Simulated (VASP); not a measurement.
Wanted: the native input for a VASP 6.6.1 run.

```yaml
Task: single point
Functional: PBEsol
Potentials_or_basis: VASP PAW PBE potentials, release 64 (Si, Mo_sv)
Cutoff: 520 eV
k_mesh: 20 × 20 × 20
Occupations: gaussian, width 0.15 eV
Spin: no spin polarisation
Dipole_correction: no
Further_INCAR_settings: ALGO = Normal; EDIFF = 1e-06; NBANDS = 18
```

The structure of Si2Mo lies in POSCAR:

```
Si2Mo
1.0
   -1.6349109575      1.6349109575      3.7151574000
    1.6349109575     -1.6349109575      3.7151574000
    1.6349109575      1.6349109575     -3.7151574000
Si Mo
2 1
Direct
    0.3350596655      0.3350596655      0.0000000000
    0.6649403345      0.6649403345      0.0000000000
    0.0000000000      0.0000000000      0.0000000000
```

This cell differs from its parent crystal: strain +0.025 along x and y, -0.050 along z.

The input as run:

INCAR

```
SYSTEM = Si2Mo
PREC = Accurate
ENCUT = 520
EDIFF = 1E-6
ISMEAR = 0
SIGMA = 0.15
LREAL = .FALSE.
LASPH = .TRUE.
NELM = 100
ALGO = Normal
ISIF = 2
LWAVE = .FALSE.
LCHARG = .TRUE.
GGA = PS
LELF = .TRUE.
LVHAR = .TRUE.
NBANDS = 18
```

KPOINTS

```
regular mesh
0
G
  20 20 20
  0 0 0
```

Potentials or basis: VASP PAW PBE potentials, release 64 (Si, Mo_sv).

The run is started by

```sh
$ cat potpaw_PBE.64/Si/POTCAR potpaw_PBE.64/Mo_sv/POTCAR > POTCAR
$ mpirun -np 1 vasp_std > vasp.out
```

It gave:

```yaml
Pressure: 3.7 GPa
Largest_force: 0.044 eV/Å
Band_gap_on_the_k_mesh: zero (bands 11 and 12 overlap by 0.69 eV)
```

Caveat: the cell differs from its parent crystal (strain +0.025 along x and y, -0.050 along z); the stress differs along the axes, from -8 to 26 GPa; the PAW data sets were made with another functional, which shifts forces and pressure a little.

Wall time 4.5 min on 1 thread of Intel(R) Xeon(R) 6975P-C (Granite Rapids), on a shared host, peak memory 0.54 GiB.
